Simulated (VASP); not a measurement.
# Ag2HgPb4 (P-42m) in VASP: a series of runs

The runs below take Ag2HgPb4 through single point, with PBE, PBE+U.

All numbers are computed with VASP 6.6.1; they aren't measurements. Logs are shortened: lines on timing, memory, paths and dates and some standing lists are left out, and cuts for length are marked.

## 1. The cell of the first run

Symmetry: P-42m, No. 111, tetragonal system. Conventional cell: a = 5.813 Å, b = 5.813 Å, c = 5.813 Å, α = 90.00°, β = 90.00°, γ = 90.00°. Within 3.4 Å of Hg (site symmetry -42m) lie 4 Pb at 2.58 Å. Within 3.4 Å of Ag (site symmetry 222) lie 4 Pb at 2.61 Å. Pb (site symmetry m) has 1 Hg at 2.58 Å and 2 Ag at 2.61 Å within 3.4 Å.

## 2. Single point, PBE

Contents of INCAR:

```
ALGO = Normal
EDIFF = 1E-6
ENCUT = 500
GGA = PE
GGA_COMPAT = F
ISIF = 2
ISMEAR = -1
LASPH = T
LCHARG = F
LREAL = F
LWAVE = F
NBANDS = 54
NELM = 120
PREC = Accurate
SIGMA = 0.1
```

Contents of KPOINTS:

```
k-points
0
Gamma
  3 3 3
```

Contents of POSCAR:

```
Ag2HgPb4
1.0
    5.8126280000      0.0000000000      0.0000000000
    0.0000000000      5.8126280000      0.0000000000
    0.0000000000      0.0000000000      5.8126280000
Hg Ag Pb
1 2 4
Direct
    0.0000000000      0.0000000000      0.0000000000
    0.0000000000      0.5000000000      0.5000000000
    0.5000000000      0.0000000000      0.5000000000
    0.2700000000      0.2700000000      0.2250000000
    0.2700000000      0.7300000000      0.7750000000
    0.7300000000      0.7300000000      0.2250000000
    0.7300000000      0.2700000000      0.7750000000
```

Potentials or basis: VASP PAW PBE potentials, release 64 (Hg, Ag, Pb_d).

Command:

```
$ cat potpaw_PBE.64/Hg/POTCAR potpaw_PBE.64/Ag/POTCAR potpaw_PBE.64/Pb_d/POTCAR > POTCAR
$ mpirun -np 1 vasp_std > vasp.out
```

OUTCAR:

```text
EDIFF = 1E-6
   ENCUT = 500
   GGA = PE
   ISIF = 2
   ISMEAR = -1
   LASPH = T
   LREAL = F
   NELM = 120
   PREC = Accurate

 ion  position               nearest neighbor table
   1  0.000  0.000  0.000-   4 2.58   5 2.58   6 2.58   7 2.58
   2  0.000  0.500  0.500-   4 2.61   5 2.61   6 2.61   7 2.61
   3  0.500  0.000  0.500-   4 2.61   5 2.61   6 2.61   7 2.61
   4  0.270  0.270  0.225-   1 2.58   2 2.61   3 2.61   5 3.74   7 3.74   6 3.78   5 4.09   7 4.09
                             6 4.12   6 4.12
   5  0.270  0.730  0.775-   1 2.58   2 2.61   3 2.61   4 3.74   6 3.74   7 3.78   4 4.09   6 4.09
                             7 4.12   7 4.12
   6  0.730  0.730  0.225-   1 2.58   2 2.61   3 2.61   5 3.74   7 3.74   4 3.78   5 4.09   7 4.09
                             4 4.12   4 4.12
   7  0.730  0.270  0.775-   1 2.58   2 2.61   3 2.61   4 3.74   6 3.74   5 3.78   4 4.09   6 4.09
                             5 4.12   5 4.12

  LATTYP: Found a simple cubic cell.
 ALAT       =     5.8126280000

  Lattice vectors:

 A1 = (   5.8126280000,   0.0000000000,   0.0000000000)
 A2 = (   0.0000000000,   5.8126280000,   0.0000000000)
 A3 = (   0.0000000000,   0.0000000000,   5.8126280000)

Analysis of symmetry for initial positions (statically):
=====================================================================
 Subroutine PRICEL returns:
 Original cell was already a primitive cell.

 Routine SETGRP: Setting up the symmetry group for a
 simple cubic supercell.

 Subroutine GETGRP returns: Found  8 space group operations
 (whereof  8 operations were pure point group operations)
 out of a pool of 48 trial point group operations.

The static configuration has the point symmetry D_2d.

Analysis of symmetry for dynamics (positions and initial velocities):
=====================================================================
 Subroutine PRICEL returns:
 Original cell was already a primitive cell.

 Routine SETGRP: Setting up the symmetry group for a
 simple cubic supercell.

 Subroutine GETGRP returns: Found  8 space group operations
 (whereof  8 operations were pure point group operations)
 out of a pool of 48 trial point group operations.

The dynamic configuration has the point symmetry D_2d.

 Subroutine INISYM returns: Found  8 space group operations
 (whereof  8 operations are pure point group operations),
 and found     1 'primitive' translations

----------------------------------------------------------------------------------------

                                     Primitive cell

  volume of cell :     196.3892

  direct lattice vectors                    reciprocal lattice vectors
     5.812628000  0.000000000  0.000000000     0.172039222  0.000000000  0.000000000
     0.000000000  5.812628000  0.000000000     0.000000000  0.172039222  0.000000000
     0.000000000  0.000000000  5.812628000     0.000000000  0.000000000  0.172039222

  length of vectors
     5.812628000  5.812628000  5.812628000     0.172039222  0.172039222  0.172039222

  position of ions in fractional coordinates (direct lattice)
     0.000000000  0.000000000  0.000000000
     0.000000000  0.500000000  0.500000000
     0.500000000  0.000000000  0.500000000
     0.270000000  0.270000000  0.225000000
     0.270000000  0.730000000  0.775000000
     0.730000000  0.730000000  0.225000000
     0.730000000  0.270000000  0.775000000

  ion indices of the primitive-cell ions
   primitive index   ion index
                 1           1
                 2           2
                 3           3
                 4           4
                 5           5
                 6           6
                 7           7

----------------------------------------------------------------------------------------

 KPOINTS: k-points

Automatic generation of k-mesh.
 Grid dimensions read from file:
 generate k-points for:    3    3    3

 Generating k-lattice:

  Cartesian coordinates                     Fractional coordinates (reciprocal lattice)
     0.057346407  0.000000000  0.000000000     0.333333333  0.000000000  0.000000000
     0.000000000  0.057346407  0.000000000     0.000000000  0.333333333  0.000000000
     0.000000000  0.000000000  0.057346407     0.000000000  0.000000000  0.333333333

  Length of vectors
     0.057346407  0.057346407  0.057346407

  Shift w.r.t. Gamma in fractional coordinates (k-lattice)
     0.000000000  0.000000000  0.000000000

 Subroutine IBZKPT returns following result:
 ===========================================

 Found      6 irreducible k-points:

 Following reciprocal coordinates:
            Coordinates               Weight
  0.000000  0.000000  0.000000      1.000000
  0.333333  0.000000  0.000000      4.000000
  0.000000  0.000000  0.333333      2.000000
  0.333333  0.333333  0.000000      4.000000
  0.000000  0.333333  0.333333      8.000000
  0.333333  0.333333  0.333333      8.000000
   k-points           NKPTS =      6   k-points in BZ     NKDIM =      6   number of bands    NBANDS=     54
   number of dos      NEDOS =    301   number of ions     NIONS =      7
   total plane-waves  NPLWV =  74088
   dimension x,y,z NGX =    42 NGY =   42 NGZ =   42
   dimension x,y,z NGXF=    84 NGYF=   84 NGZF=   84
   ions per type =               1   2   4
   NGX,Y,Z   is equivalent  to a cutoff of  12.01, 12.01, 12.01 a.u.
   NGXF,Y,Z  is equivalent  to a cutoff of  24.02, 24.02, 24.02 a.u.
 SYSTEM =  unknown system
   PREC   = accura    normal or accurate (medium, high low for compatibility)
   ISTART =      0    job   : 0-new  1-cont  2-samecut
   ICHARG =      2    charge: 1-file 2-atom 10-const
   ISPIN  =      1    spin polarized calculation?
   LNONCOLLINEAR =      F non collinear calculations
   LSORBIT =      F    spin-orbit coupling
   LASPH  =      T    aspherical Exc in radial PAW
   ENCUT  =  500.0 eV  36.75 Ry    6.06 a.u.  10.60 10.60 10.60*2*pi/ulx,y,z
   NELM   =    120;   NELMIN=  2; NELMDL= -5     # of ELM steps
   EDIFF  = 0.1E-05   stopping-criterion for ELM
   LREAL  =      F    real-space projection
   EDIFFG = 0.1E-04   stopping-criterion for IOM
   NSW    =      0    number of steps for IOM
   IBRION =     -1    ionic relax: 0-MD 1-quasi-New 2-CG
   NFREE  =      0    steps in history (QN), initial steepest desc. (CG)
   ISIF   =      2    stress and relaxation
   ISYM   =      2    0-nonsym 1-usesym 2-fastsym
   POTIM  = 0.5000    time-step for ionic-motion
   TEBEG  =    0.0;   TEEND  =   0.0 temperature during run
   PSTRESS=    0.0 pullay stress
   NELECT =      90.0000    total number of electrons
   NUPDOWN=      -1.0000    fix difference up-down
   EMIN   =  10.00;   EMAX   =-10.00  energy-range for DOS
   EFERMI =   0.00;   METHOD = LEGACY
   ISMEAR =    -1;   SIGMA  =   0.10  broadening in eV -4-tet -1-fermi 0-gaus
   EFERMI_NEDOS =   21; number of points for ismear=-14 and -15
   IALGO  =     38    algorithm
   IMIX   =      4    mixing-type and parameters
     AMIX     =   0.40;   BMIX     =  1.00
     AMIX_MAG =   1.60;   BMIX_MAG =  1.00
  volume/ion in A,a.u.               =      28.06       189.33
  Fermi-wavevector in a.u.,A,eV,Ry     =   1.262166  2.385148 21.674938  1.593063
  Thomas-Fermi vector in A             =   2.395588
   LORBIT       =      0    0 simple, 1 ext, 2 COOP (PROOUT), +10 PAW based schemes
   GGA     = PE    functional components
   LHFCALC =     F    Hartree Fock is set to
   AEXX    =    0.0000 exact exchange contribution
   IVDW    =     0    specifies the selected vdW correction
   LEPSILON=     F    determine dielectric tensor
   LRPA    =     F    only Hartree local field effects (RPA)
 non-spin polarized calculation
  energy-cutoff  :      500.00
  volume of cell :      196.39
 maximum number of plane-waves:      5017
 NGX is ok and might be reduce to    42

 number of electron      90.0000021 magnetization

 Free energy of the ion-electron system (eV)
  ---------------------------------------------------
  ext. energy  EPLUGINS =         0.00000000
  ---------------------------------------------------
  free energy    TOTEN  =       -14.33563179 eV

  energy without entropy =      -14.20626614  energy(sigma->0) =      -14.27094897

 E-fermi :   5.9271     XC(G=0):  -9.9822

 val. band max:        5.8896264990   @ k =   0.0000   0.0000   0.0000
 cond. band min:       5.9340114065   @ k =   0.0000   0.3333   0.3333
 fundamental gap:      0.0443849075
 Fermi energy:         5.9271247470

 k-point     1 :       0.0000    0.0000    0.0000
  band No.  band energies     occupation
      1     -11.3870      2.00000
      2     -11.3218      2.00000
      3     -11.3036      2.00000
      4     -11.2909      2.00000
      5     -11.2909      2.00000
      6     -11.2428      2.00000
[... 46 lines left out ...]
     53      10.2444      0.00000
     54      10.6506      0.00000

 k-point     2 :       0.3333    0.0000    0.0000
  band No.  band energies     occupation
      1     -11.3626      2.00000
      2     -11.3153      2.00000
      3     -11.3138      2.00000
      4     -11.2973      2.00000
      5     -11.2855      2.00000
      6     -11.2434      2.00000
[... 46 lines left out ...]
     53      10.8639      0.00000
     54      11.3721      0.00000

 k-point     3 :       0.0000    0.0000    0.3333
  band No.  band energies     occupation
      1     -11.3735      2.00000
      2     -11.3378      2.00000
      3     -11.2878      2.00000
      4     -11.2878      2.00000
      5     -11.2813      2.00000
      6     -11.2222      2.00000
[... 46 lines left out ...]
     53      10.5283      0.00000
     54      11.4642      0.00000

 k-point     4 :       0.3333    0.3333    0.0000
  band No.  band energies     occupation
      1     -11.3508      2.00000
      2     -11.3282      2.00000
      3     -11.3070      2.00000
      4     -11.2969      2.00000
      5     -11.2692      2.00000
      6     -11.2343      2.00000
[... 46 lines left out ...]
     53      12.2590      0.00000
     54      12.3374      0.00000

 k-point     5 :       0.0000    0.3333    0.3333
  band No.  band energies     occupation
      1     -11.3521      2.00000
      2     -11.3251      2.00000
      3     -11.3090      2.00000
      4     -11.2993      2.00000
      5     -11.2698      2.00000
      6     -11.2423      2.00000
[... 46 lines left out ...]
     53      12.0514      0.00000
     54      12.2456      0.00000

 k-point     6 :       0.3333    0.3333    0.3333
  band No.  band energies     occupation
      1     -11.3490      2.00000
      2     -11.3264      2.00000
      3     -11.3109      2.00000
      4     -11.2965      2.00000
      5     -11.2588      2.00000
      6     -11.2370      2.00000
[... 46 lines left out ...]
     53      11.1918      0.00000
     54      11.2573      0.00000

------------------------ aborting loop because EDIFF is reached ----------------------------------------

  FORCE on cell =-STRESS in cart. coord.  units (eV):
  Direction    XX          YY          ZZ          XY          YZ          ZX
  --------------------------------------------------------------------------------------
  -------------------------------------------------------------------------------------
  Total       18.6933382     18.6933382     18.1060390      0.0000000      0.0000000      0.0000000
  in kB      152.5035160    152.5035160    147.7122271      0.0000000      0.0000000      0.0000000
  external PRESSURE =     150.9064197 kB  Pullay stress =       0.0000000 kB

 VOLUME and BASIS-vectors are now :
 -----------------------------------------------------------------------------
  energy-cutoff  :      500.00
  volume of cell :      196.39
      direct lattice vectors                 reciprocal lattice vectors
     5.812628000  0.000000000  0.000000000     0.172039222  0.000000000  0.000000000
     0.000000000  5.812628000  0.000000000     0.000000000  0.172039222  0.000000000
     0.000000000  0.000000000  5.812628000     0.000000000  0.000000000  0.172039222

 POSITION                                       TOTAL-FORCE (eV/Angst)
 -----------------------------------------------------------------------------------
      0.00000      0.00000      0.00000         0.000000      0.000000      0.000000
      0.00000      2.90631      2.90631         0.000000      0.000000      0.000000
      2.90631      0.00000      2.90631         0.000000      0.000000      0.000000
      1.56941      1.56941      1.30784         1.944992      1.944992     -0.373079
      1.56941      4.24322      4.50479         1.944992     -1.944992      0.373079
      4.24322      4.24322      1.30784        -1.944992     -1.944992     -0.373079
      4.24322      1.56941      4.50479        -1.944992      1.944992      0.373079
 -----------------------------------------------------------------------------------
    total drift:                                0.000000      0.000000      0.000000

  FREE ENERGIE OF THE ION-ELECTRON SYSTEM (eV)
  ---------------------------------------------------
  free  energy   TOTEN  =       -14.3356317872 eV

  energy  without entropy=      -14.2062661437  energy(sigma->0) =      -14.27094897
```

It took 67 s on 1 thread of Intel Xeon 8481C, shared host; peak memory 0.28 GiB.

Results:

```yaml
Free_energy: -14.3356 eV
Pressure: 15.1 GPa
Largest_force: 2.776 eV/Å
Band_gap_on_the_k_mesh: zero (bands 45 and 46 overlap by 1.04 eV)
```

Forces on the atoms (eV/Å):
```
Hg   0.000  0.000  0.000
Ag   0.000  0.000  0.000
Ag   0.000  0.000  0.000
Pb   1.945  1.945 -0.373
Pb   1.945 -1.945  0.373
Pb  -1.945 -1.945 -0.373
Pb  -1.945  1.945  0.373
```

Caveat: the k points lie up to 0.36 Å⁻¹ apart, too coarse for converged energies and pressures of a metal; spin-orbit coupling is left out, which moves the levels of the heavy elements; forces of over 1 eV/Å act on the atoms, so gaps and moduli don't describe the material at rest.

(Continued in part 2 of 2.)

The gap in the log of VASP goes by the Fermi energy; the results here count the filled bands.